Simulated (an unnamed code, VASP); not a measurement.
# One calculation of AlGa, two programs

```
Al Ga
1.0
     1.55420    0.89732    4.21184
    -1.55420    0.89732    4.21184
     0.00000   -1.79463    4.21184
Al Ga
1 1
Direct
  0.00000 0.00000 0.00000
  0.50000 0.50000 0.50000
```

Alike in both runs: task single point; functional PBE; k mesh 6 × 6 × 6; occupations gaussian, width 0.1 eV; no spin polarisation.

|  | VASP | unnamed code |
| --- | --- | --- |
| version | VASP 6.6.1 | unnamed code |
| potentials or method | VASP PAW PBE potentials, release 64 (Al, Ga_d) | scalar-relativistic, plane waves, PAW |
| plane-wave cutoff (eV) | 520 | 420 |
| valence electrons in the cell | 16 | 16 |

The unnamed code gave:

```
gap on the k mesh at the Fermi level (eV)                     : none
pressure (GPa)                                                : 1.9
traceless stress, the component that is largest in VASP (GPa) : 6.32
```

Question: What did VASP give for the same quantities?

Answer: gap on the k mesh at the Fermi level (eV): none; pressure (GPa): 1.9; traceless stress, the component that is largest in VASP (GPa): 6.34.

A gap of «none» marks a metal or a gap that the smearing closes. With one functional, cell and mesh, what is left measures potentials, basis and numerics.

The k mesh is coarse, so the values compare programs but aren't converged.

How long it took:

- unnamed code: 1 s of wall time on 1 thread of an Intel Xeon Platinum 8375C (Ice Lake), started by `dft run input.yaml --threads 1 --pin off --max-ram 2560MiB --backend cpu --events-out ev --progress --plain --runs-dir out`.

Each time is that of a single run on a shared host, so it is rough. A time includes anything else that the run computed. The unnamed code was a development build. These times show the scale of the cost.
